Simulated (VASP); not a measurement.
Write the native input for VASP 6.6.1 that does the following.

- Task: single point
- Functional: r2SCAN
- Dispersion: rVV10
- Potentials or basis: VASP PAW PBE potentials, release 64 (Sn_d, O)
- Cutoff: 520 eV
- k mesh: 12 × 12 × 4
- Occupations: fermi-dirac, width 0.03 eV
- Spin: no spin polarisation
- Dipole correction: no
- Further INCAR settings: ALGO = Normal; EDIFF = 1e-07; NBANDS = 35

Crystal: SnO2.

```
Sn O
1.0
     3.19857    0.00000    0.00000
    -1.59929    2.77004    0.00000
     0.00000    0.00000    8.63501
Sn O
2 4
Cartesian
  0.0000 1.8467 5.3927
  1.5993 0.9233 1.0752
  1.5993 0.9233 6.3789
  0.0000 1.8467 2.0614
  0.0000 0.0000 0.1016
  0.0000 0.0000 4.4191
```

These files were run (other wordings do the same):

POSCAR

```
SnO2
1.0
    3.1985708947     -0.0000000032      0.0000000000
   -1.5992854446      2.7700436522      0.0000000000
    0.0000000000      0.0000000000      8.6350077795
Sn O
2 4
Direct
    0.3333333333      0.6666666667      0.6245108985
    0.6666666667      0.3333333333      0.1245108985
    0.6666666667      0.3333333333      0.7387296501
    0.3333333333      0.6666666667      0.2387296501
    0.0000000000      0.0000000000      0.0117614515
    0.0000000000      0.0000000000      0.5117614515
```

INCAR.step1

```
ALGO     = Normal         # electronic algorithm
EDIFF    = 1E-4           # SCF threshold, eV
ENCUT    = 520            # plane-wave cutoff, eV
GGA      = PE             # functional
ISMEAR   = -1             # smearing method
LASPH    = T              # aspherical terms in the spheres
LCHARG   = F              # write CHGCAR
LREAL    = F              # projectors in reciprocal space
LWAVE    = T              # write WAVECAR
NBANDS   = 35             # bands
NELM     = 100            # most SCF steps
PREC     = Accurate       # precision mode
SIGMA    = 0.03           # smearing width, eV
```

INCAR.step2

```
ALGO     = Normal         # electronic algorithm
BPARAM   = 11.95        
CPARAM   = 0.0093       
EDIFF    = 1E-7           # SCF threshold, eV
ENCUT    = 520            # plane-wave cutoff, eV
ISIF     = 2              # what is computed and relaxed
ISMEAR   = -1             # smearing method
ISTART   = 1            
IVDW_NL  = 2            
LASPH    = T              # aspherical terms in the spheres
LCHARG   = F              # write CHGCAR
LMIXTAU  = T            
LREAL    = F              # projectors in reciprocal space
LUSE_VDW = T            
LWAVE    = F              # write WAVECAR
METAGGA  = R2SCAN         # meta-GGA
NBANDS   = 35             # bands
NELM     = 100            # most SCF steps
PREC     = Accurate       # precision mode
SIGMA    = 0.03           # smearing width, eV
```

KPOINTS

```
k-points
0
Gamma
  12 12 4
```

Potentials or basis: VASP PAW PBE potentials, release 64 (Sn_d, O).

Command:

```console
$ cat potpaw_PBE.64/Sn_d/POTCAR potpaw_PBE.64/O/POTCAR > POTCAR
$ cp INCAR.step1 INCAR
$ mpirun -np 1 vasp_std > vasp.out
$ cp INCAR.step2 INCAR
$ mpirun -np 1 vasp_std > vasp.out
```

It gave:

| Property | Result |
| --- | --- |
| Pressure | 1.3 GPa |
| Largest force | 0.092 eV/Å |
| Band gap on the k mesh | 2.37 eV (least direct gap 2.39 eV) |

Caveat: the PAW data sets were made with another functional, which shifts forces and pressure a little; spin-orbit coupling is left out, which moves the levels of the heavy elements.

It took 9.2 min on 1 thread of Intel(R) Xeon(R) Platinum 8259CL CPU @ 2.50GHz (Skylake/Cascade Lake), on a shared host, peak memory 0.41 GiB.
